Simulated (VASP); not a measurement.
SmO, 2 atoms in the cell. Symmetry: Fm-3m, No. 225, cubic system. The conventional cell has a = 5.032 Å, b = 5.032 Å, c = 5.032 Å, α = 90.00°, β = 90.00°, γ = 90.00°. Within 3.3 Å of Sm (site symmetry m-3m) lie 6 O at 2.52 Å. Within 3.3 Å of O (site symmetry m-3m) lie 6 Sm at 2.52 Å. 

| Property | Result |
| --- | --- |
| Program | VASP 6.6.1 |
| Task | single point |
| Functional | LDA |
| Potentials or basis | VASP PAW PBE potentials, release 64 (Sm, O) |
| Cutoff | 600 eV |
| k mesh | 7 × 7 × 7 |
| Occupations | gaussian, width 0.05 eV |
| Spin | collinear spin, ferromagnetic start |
| Starting moments | [3.0, 0.0] μB |
| Fixed moment | 3 μB |
| Hubbard terms | Sm f U = 5.0 eV |
| Dipole correction | no |
| Further INCAR settings | ALGO = Normal; EDIFF = 1e-06; NBANDS = 22 |

Potentials or basis: VASP PAW PBE potentials, release 64 (Sm, O).

Command:

```sh
$ cat potpaw_PBE.64/Sm/POTCAR potpaw_PBE.64/O/POTCAR > POTCAR
$ mpirun -np 1 vasp_std > vasp.out
```

Hardware: 1 thread of Intel Xeon 8481C (shared host).

Estimate the wall time of this run.

Run time: 79 s on 1 thread of Intel Xeon 8481C, on a shared host, peak memory 0.18 GiB. Counts: scf iterations 32, k points 20.
